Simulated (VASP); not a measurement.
A run of VASP 6.6.1 is set up as follows.

The input INCAR:

```
PREC = Accurate ; ENCUT = 520
EDIFF = 1E-7 ; ISMEAR = 0
SIGMA = 0.1 ; LREAL = F
LASPH = T ; NELM = 80
ALGO = Normal ; ISIF = 2
LWAVE = F ; LCHARG = F
GGA = PS ; NBANDS = 14
```

File KPOINTS:

```
Automatic mesh
0
Gamma
  18 18 18
```

File POSCAR:

```
TiH2
1.0
   -1.6105834506      1.6105834506      2.1329650185
    1.6105834506     -1.6105834506      2.1329650185
    1.6105834506      1.6105834506     -2.1329650185
Ti H
1 2
Direct
    0.0000000000      0.0000000000      0.0000000000
    0.7500000000      0.2500000000      0.5000000000
    0.2500000000      0.7500000000      0.5000000000
```

Potentials or basis: VASP PAW PBE potentials, release 64 (Ti_sv, H).

Launch:

```sh
$ cat potpaw_PBE.64/Ti_sv/POTCAR potpaw_PBE.64/H/POTCAR > POTCAR
$ mpirun -np 1 vasp_std > vasp.out
```

(1) Predict the band gap on the k mesh.

(2) Estimate the pressure.

Answers

(1) zero (bands 7 and 8 overlap by 0.67 eV).

(2) -7.8 GPa.

Caveat: the cell stands under tension; the PAW data sets were made with another functional, which shifts forces and pressure a little.

Run time: the PBEsol single point behind this (3 atoms in its input) needed 53 s on one MPI rank of Intel Xeon Platinum 8559C (Emerald Rapids). The host was shared with other jobs, which can slow a run.
